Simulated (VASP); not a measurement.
# LiFeN (P-6m2) in VASP: notebook

LiFeN is run at these levels: PBE; tasks: single point.

Everything below comes from runs of VASP 6.6.1. Logs are shortened: lines on timing, memory, paths and dates and some standing lists are left out, and cuts for length are marked.

**1. The cell of the first run**

It takes space group P-6m2 (No. 187, hexagonal). The conventional cell has a = 3.101 Å, b = 3.101 Å, c = 4.145 Å, α = 90.00°, β = 90.00°, γ = 120.00°. Within 2.4 Å of Fe (site symmetry -6m2) lie 3 N at 1.79 Å. N (site symmetry -6m2) has 3 Fe at 1.79 Å and 2 Li at 2.07 Å within 2.4 Å. Within 2.7 Å of Li (site symmetry -6m2) lie 2 N at 2.07 Å.

**2. Single point, PBE**

Contents of INCAR:

```
PREC = Accurate
ENCUT = 520
EDIFF = 1E-6
ISMEAR = -1
SIGMA = 0.05
LREAL = F
LASPH = T
NELM = 100
ALGO = Normal
ISIF = 2
LWAVE = F
LCHARG = F
GGA = PE
NBANDS = 15
```

Contents of KPOINTS:

```
Automatic mesh
0
Gamma
  10 10 7
```

Contents of POSCAR:

```
LiFeN
1.0
    3.1006003459      0.0000000000      0.0000000000
   -1.5503001729      2.6851986665      0.0000000000
    0.0000000000      0.0000000000      4.1453390000
Fe N Li
1 1 1
Direct
    0.3333333333      0.6666666667      0.5000000000
    0.0000000000      0.0000000000      0.5000000000
    0.0000000000      0.0000000000      0.0000000000
```

Potentials or basis: VASP PAW PBE potentials, release 64 (Fe, N, Li_sv).

The run is started by

```
cat potpaw_PBE.64/Fe/POTCAR potpaw_PBE.64/N/POTCAR potpaw_PBE.64/Li_sv/POTCAR > POTCAR
mpirun -np 1 vasp_std > vasp.out
```

OUTCAR:

```text
PREC = Accurate
   ENCUT = 520
   EDIFF = 1E-6
   ISMEAR = -1
   LREAL = F
   LASPH = T
   NELM = 100
   ISIF = 2
   GGA = PE

 ion  position               nearest neighbor table
   1  0.333  0.667  0.500-   2 1.79   2 1.79   2 1.79   3 2.74   3 2.74   3 2.74   3 2.74   3 2.74
                             3 2.74
   2  0.000  0.000  0.500-   1 1.79   1 1.79   1 1.79   3 2.07   3 2.07
   3  0.000  0.000  0.000-   2 2.07   2 2.07   1 2.74   1 2.74   1 2.74   1 2.74   1 2.74   1 2.74

  LATTYP: Found a hexagonal cell.
 ALAT       =     3.1006003459
 C/A-ratio  =     1.3369472159

  Lattice vectors:

 A1 = (   3.1006003459,   0.0000000000,   0.0000000000)
 A2 = (  -1.5503001729,   2.6851986665,   0.0000000000)
 A3 = (   0.0000000000,   0.0000000000,   4.1453390000)

Analysis of symmetry for initial positions (statically):
=====================================================================
 Subroutine PRICEL returns:
 Original cell was already a primitive cell.

 Routine SETGRP: Setting up the symmetry group for a
 hexagonal supercell.

 Subroutine GETGRP returns: Found 12 space group operations
 (whereof 12 operations were pure point group operations)
 out of a pool of 24 trial point group operations.

The static configuration has the point symmetry D_3h.

Analysis of symmetry for dynamics (positions and initial velocities):
=====================================================================
 Subroutine PRICEL returns:
 Original cell was already a primitive cell.

 Routine SETGRP: Setting up the symmetry group for a
 hexagonal supercell.

 Subroutine GETGRP returns: Found 12 space group operations
 (whereof 12 operations were pure point group operations)
 out of a pool of 24 trial point group operations.

The dynamic configuration has the point symmetry D_3h.

 Subroutine INISYM returns: Found 12 space group operations
 (whereof 12 operations are pure point group operations),
 and found     1 'primitive' translations

----------------------------------------------------------------------------------------

                                     Primitive cell

  volume of cell :      34.5130

  direct lattice vectors                    reciprocal lattice vectors
     3.100600346  0.000000000  0.000000000     0.322518186  0.186205962  0.000000000
    -1.550300173  2.685198666  0.000000000     0.000000000  0.372411923  0.000000000
     0.000000000  0.000000000  4.145339000     0.000000000  0.000000000  0.241234794

  length of vectors
     3.100600346  3.100600346  4.145339000     0.372411923  0.372411923  0.241234794

  position of ions in fractional coordinates (direct lattice)
     0.333333333  0.666666667  0.500000000
     0.000000000  0.000000000  0.500000000
     0.000000000  0.000000000  0.000000000

  ion indices of the primitive-cell ions
   primitive index   ion index
                 1           1
                 2           2
                 3           3

----------------------------------------------------------------------------------------

 KPOINTS: Automatic mesh

Automatic generation of k-mesh.
 Grid dimensions read from file:
 generate k-points for:   10   10    7

 Generating k-lattice:

  Cartesian coordinates                     Fractional coordinates (reciprocal lattice)
     0.032251819  0.018620596  0.000000000     0.100000000  0.000000000  0.000000000
     0.000000000  0.037241192  0.000000000     0.000000000  0.100000000  0.000000000
     0.000000000  0.000000000  0.034462113     0.000000000  0.000000000  0.142857143

  Length of vectors
     0.037241192  0.037241192  0.034462113

  Shift w.r.t. Gamma in fractional coordinates (k-lattice)
     0.000000000  0.000000000  0.000000000

 Subroutine IBZKPT returns following result:
 ===========================================

 Found     56 irreducible k-points:

 Following reciprocal coordinates:
            Coordinates               Weight
  0.000000  0.000000  0.000000      1.000000
  0.100000  0.000000  0.000000      6.000000
  0.200000  0.000000  0.000000      6.000000
  0.300000  0.000000  0.000000      6.000000
  0.400000  0.000000  0.000000      6.000000
  0.500000  0.000000  0.000000      3.000000
[... 16 lines left out ...]
  0.300000  0.100000  0.142857     24.000000
  0.400000  0.100000  0.142857     24.000000
 [... further k-points ...]
   k-points           NKPTS =     56   k-points in BZ     NKDIM =     56   number of bands    NBANDS=     15
   number of dos      NEDOS =    301   number of ions     NIONS =      3
   total plane-waves  NPLWV =  18432
   dimension x,y,z NGX =    24 NGY =   24 NGZ =   32
   dimension x,y,z NGXF=    48 NGYF=   48 NGZF=   64
   ions per type =               1   1   1
   NGX,Y,Z   is equivalent  to a cutoff of  12.87, 12.87, 12.83 a.u.
   NGXF,Y,Z  is equivalent  to a cutoff of  25.74, 25.74, 25.67 a.u.
 SYSTEM =  unknown system
   PREC   = accura    normal or accurate (medium, high low for compatibility)
   ISTART =      0    job   : 0-new  1-cont  2-samecut
   ICHARG =      2    charge: 1-file 2-atom 10-const
   ISPIN  =      1    spin polarized calculation?
   LNONCOLLINEAR =      F non collinear calculations
   LSORBIT =      F    spin-orbit coupling
   LASPH  =      T    aspherical Exc in radial PAW
   ENCUT  =  520.0 eV  38.22 Ry    6.18 a.u.   5.77  5.77  7.71*2*pi/ulx,y,z
   NELM   =    100;   NELMIN=  2; NELMDL= -5     # of ELM steps
   EDIFF  = 0.1E-05   stopping-criterion for ELM
   LREAL  =      F    real-space projection
   EDIFFG = 0.1E-04   stopping-criterion for IOM
   NSW    =      0    number of steps for IOM
   IBRION =     -1    ionic relax: 0-MD 1-quasi-New 2-CG
   NFREE  =      0    steps in history (QN), initial steepest desc. (CG)
   ISIF   =      2    stress and relaxation
   ISYM   =      2    0-nonsym 1-usesym 2-fastsym
   POTIM  = 0.5000    time-step for ionic-motion
   TEBEG  =    0.0;   TEEND  =   0.0 temperature during run
   PSTRESS=    0.0 pullay stress
   NELECT =      16.0000    total number of electrons
   NUPDOWN=      -1.0000    fix difference up-down
   EMIN   =  10.00;   EMAX   =-10.00  energy-range for DOS
   EFERMI =   0.00;   METHOD = LEGACY
   ISMEAR =    -1;   SIGMA  =   0.05  broadening in eV -4-tet -1-fermi 0-gaus
   EFERMI_NEDOS =   21; number of points for ismear=-14 and -15
   IALGO  =     38    algorithm
   IMIX   =      4    mixing-type and parameters
     AMIX     =   0.40;   BMIX     =  1.00
     AMIX_MAG =   1.60;   BMIX_MAG =  1.00
  volume/ion in A,a.u.               =      11.50        77.63
  Fermi-wavevector in a.u.,A,eV,Ry     =   1.267031  2.394342 21.842368  1.605369
  Thomas-Fermi vector in A             =   2.400201
   LORBIT       =      0    0 simple, 1 ext, 2 COOP (PROOUT), +10 PAW based schemes
   GGA     = PE    functional components
   LHFCALC =     F    Hartree Fock is set to
   AEXX    =    0.0000 exact exchange contribution
   IVDW    =     0    specifies the selected vdW correction
   LEPSILON=     F    determine dielectric tensor
   LRPA    =     F    only Hartree local field effects (RPA)
 non-spin polarized calculation
  energy-cutoff  :      520.00
  volume of cell :       34.51
 maximum number of plane-waves:       944
 NGX is ok and might be reduce to    24
   NGX = 11   NGY = 11   NGZ = 15

 number of electron      15.9999985 magnetization

 Free energy of the ion-electron system (eV)
  ---------------------------------------------------
  ext. energy  EPLUGINS =         0.00000000
  ---------------------------------------------------
  free energy    TOTEN  =       -18.94409287 eV

  energy without entropy =      -18.92661023  energy(sigma->0) =      -18.93535155

 E-fermi :   3.8082     XC(G=0): -10.2458

 val. band max:        3.8049121566   @ k =   0.4000   0.2000   0.1429
 cond. band min:       3.8138062912   @ k =   0.4000   0.2000   0.2857
 fundamental gap:      0.0088941346
 Fermi energy:         3.8082434524

 k-point     1 :       0.0000    0.0000    0.0000
  band No.  band energies     occupation
      1     -41.9750      2.00000
      2     -12.4772      2.00000
      3      -2.4581      2.00000
      4      -2.4581      2.00000
      5      -1.0819      2.00000
      6       1.1332      2.00000
      7       3.0244      2.00000
      8       3.0244      2.00000
      9       6.0664      0.00000
     10       7.5484      0.00000
     11       7.5484      0.00000
     12      12.0183      0.00000
     13      13.1446      0.00000
     14      17.4034      0.00000
     15      17.4035      0.00000

 k-point     2 :       0.1000    0.0000    0.0000
  band No.  band energies     occupation
      1     -41.9740      2.00000
      2     -12.3822      2.00000
      3      -2.5437      2.00000
      4      -2.3341      2.00000
      5      -1.1188      2.00000
      6       1.2198      2.00000
      7       3.0035      2.00000
      8       3.1720      1.99999
      9       6.0674      0.00000
     10       7.2177      0.00000
     11       7.2601      0.00000
     12      11.9189      0.00000
     13      13.3007      0.00000
     14      15.8885      0.00000
     15      16.4905      0.00000

 k-point     3 :       0.2000    0.0000    0.0000
  band No.  band energies     occupation
      1     -41.9712      2.00000
      2     -12.1276      2.00000
      3      -2.7192      2.00000
      4      -1.9808      2.00000
      5      -1.2028      2.00000
      6       1.4472      2.00000
      7       2.9490      2.00000
      8       3.5540      1.98770
      9       5.5307      0.00000
     10       6.3807      0.00000
     11       7.0158      0.00000
     12      11.6750      0.00000
     13      13.2292      0.00000
     14      14.5772      0.00000
     15      15.5749      0.00000

 k-point     4 :       0.3000    0.0000    0.0000
  band No.  band energies     occupation
      1     -41.9677      2.00000
      2     -11.8004      2.00000
      3      -2.8329      2.00000
      4      -1.4655      2.00000
      5      -1.2858      2.00000
      6       1.7380      2.00000
      7       2.8823      2.00000
      8       4.0219      0.02748
      9       4.2744      0.00018
     10       5.3527      0.00000
     11       7.3069      0.00000
     12      11.4258      0.00000
     13      11.7966      0.00000
     14      14.8525      0.00000
     15      15.1148      0.00000
[... 307 lines left out ...]
 k-point    22 :       0.2000    0.1000    0.1429
  band No.  band energies     occupation
      1     -41.9689      2.00000
      2     -11.9236      2.00000
      3      -2.7613      2.00000
      4      -1.6710      2.00000
      5      -1.2881      2.00000
      6       1.8098      2.00000
      7       2.8343      2.00000
      8       3.8721      0.43605
      9       4.8195      0.00000
     10       5.5695      0.00000
     11       7.0440      0.00000
     12      11.0575      0.00000
     13      12.8115      0.00000
     14      14.9435      0.00000
     15      15.1077      0.00000

 k-point    23 :       0.3000    0.1000    0.1429
  band No.  band energies     occupation
      1     -41.9658      2.00000
      2     -11.6233      2.00000
      3      -2.7396      2.00000
      4      -1.3113      2.00000
      5      -1.1597      2.00000
      6       2.0244      2.00000
      7       2.7276      2.00000
      8       3.4785      1.99727
      9       4.3502      0.00004
     10       4.6929      0.00000
     11       7.2582      0.00000
     12      10.5851      0.00000
     13      12.1063      0.00000
     14      14.3267      0.00000
     15      15.5571      0.00000

 k-point    24 :       0.4000    0.1000    0.1429
  band No.  band energies     occupation
      1     -41.9639      2.00000
      2     -11.4331      2.00000
      3      -2.6301      2.00000
      4      -1.3198      2.00000
      5      -0.7755      2.00000
      6       2.1024      2.00000
      7       2.6404      2.00000
      8       2.6949      2.00000
      9       4.0915      0.00691
     10       4.6223      0.00000
     11       7.5265      0.00000
     12       9.7815      0.00000
     13      12.2895      0.00000
     14      13.8861      0.00000
     15      15.4346      0.00000

 [... further k-points ...]
[... 5 lines left out ...]
  --------------------------------------------------------------------------------------
  -------------------------------------------------------------------------------------
  Total        0.0905953      0.0905953     -0.1470621      0.0000000      0.0000000      0.0000000
  in kB        4.2056569      4.2056569     -6.8269857      0.0000000      0.0000000      0.0000000
  external PRESSURE =       0.5281094 kB  Pullay stress =       0.0000000 kB

 VOLUME and BASIS-vectors are now :
 -----------------------------------------------------------------------------
  energy-cutoff  :      520.00
  volume of cell :       34.51
      direct lattice vectors                 reciprocal lattice vectors
     3.100600346  0.000000000  0.000000000     0.322518186  0.186205962  0.000000000
    -1.550300173  2.685198666  0.000000000     0.000000000  0.372411923  0.000000000
     0.000000000  0.000000000  4.145339000     0.000000000  0.000000000  0.241234794

 POSITION                                       TOTAL-FORCE (eV/Angst)
 -----------------------------------------------------------------------------------
     -0.00000      1.79013      2.07267         0.000000     -0.000000      0.000000
      0.00000      0.00000      2.07267        -0.000000      0.000000      0.000000
      0.00000      0.00000      0.00000        -0.000000      0.000000      0.000000
 -----------------------------------------------------------------------------------
    total drift:                               -0.000001      0.000001     -0.000000

  FREE ENERGIE OF THE ION-ELECTRON SYSTEM (eV)
  ---------------------------------------------------
  free  energy   TOTEN  =       -18.9440928698 eV

  energy  without entropy=      -18.9266102335  energy(sigma->0) =      -18.93535155
```

Run time: 33 s. Hardware: 1 thread of Intel Xeon 8259CL, shared host; peak memory 0.17 GiB.

What came out:

| Property | Result |
| --- | --- |
| Free energy | -18.9441 eV |
| Band gap on the k mesh | zero (band 8 reaches 4.02 eV, above the bottom of band 9 at 3.70 eV) |

Levels at points of the mesh, in eV from the Fermi level:
| k point | band 4 | band 5 | band 6 | band 7 | band 8 | band 9 | band 10 | band 11 | band 12 | band 13 |
| --- | --- | --- | --- | --- | --- | --- | --- | --- | --- | --- |
| (0.00, 0.00, 0.00) | -6.27 | -4.89 | -2.68 | -0.78 | -0.78 | 2.26 | 3.74 | 3.74 | 8.21 | 9.34 |
| (0.50, 0.00, 0.00) | -5.17 | -4.51 | -1.74 | -1.11 | -1.00 | 0.29 | 0.73 | 4.25 | 6.04 | 7.47 |

Caveat: the cutoff is under 1.25 times the usual one of these potentials, so pressure, stress and relaxed cells hold a basis-set (Pulay) error; the run has no spin polarisation. Spin polarisation is off, so any magnetic state and its effect on volume and gap are missing.

**3. Single point, PBE, collinear spin, ferromagnetic start**

Contents of INCAR:

```
SYSTEM = LiFeN
PREC = Accurate ; ENCUT = 520
EDIFF = 1E-7 ; ISMEAR = -1
SIGMA = 0.05 ; LREAL = .FALSE.
LASPH = .TRUE. ; NELM = 150
ALGO = Normal ; ISIF = 2
LWAVE = .FALSE. ; LCHARG = .FALSE.
ISPIN = 2 ; MAGMOM = 3 0 0
LORBIT = 11 ; LMAXMIX = 4
GGA = PE ; NBANDS = 19
```

Contents of KPOINTS:

```
Automatic mesh
0
G
  10 10 7
  0 0 0
```

POSCAR is that of step 2.

Potentials or basis: VASP PAW PBE potentials, release 64 (Fe, N, Li_sv).

The run is started by

```
cat potpaw_PBE.64/Fe/POTCAR potpaw_PBE.64/N/POTCAR potpaw_PBE.64/Li_sv/POTCAR > POTCAR
mpirun -np 1 vasp_std > vasp.out
```

Run time: 3 min. Hardware: 1 thread of Intel Xeon 8259CL, shared host; peak memory 0.2 GiB.

Results (log left out):

- Free energy: -18.9441 eV
- Band gap on the k mesh: zero (filled and empty bands overlap)
- Net moment: 0.01 μB per cell
- Valence electrons inside the program's atomic spheres: Fe 7.68; N 3.72; Li 2.09

Levels at points of the mesh, in eV from the Fermi level:
Spin up:
```tsv
k point	band 5	band 6	band 7	band 8	band 9	band 10	band 11	band 12
(0.00, 0.00, 0.00)	-4.89	-2.68	-0.79	-0.79	2.26	3.74	3.74	8.21
(0.50, 0.00, 0.00)	-4.51	-1.74	-1.11	-1.00	0.28	0.73	4.25	6.04
```
Spin down:
```
           k point  band 6  band 7  band 8  band 9  band 10  band 11
(0.00, 0.00, 0.00)   -2.67   -0.78   -0.78    2.26     3.74     3.74
(0.50, 0.00, 0.00)   -1.74   -1.11   -1.00    0.29     0.74     4.25
```

Caveat: the cutoff is under 1.25 times the usual one of these potentials, so pressure, stress and relaxed cells hold a basis-set (Pulay) error; the starting moments collapsed, and a magnetic state may lie lower. With open d or f shells a metallic result of PBE can be an artefact of self-interaction; +U or a hybrid may open a gap.
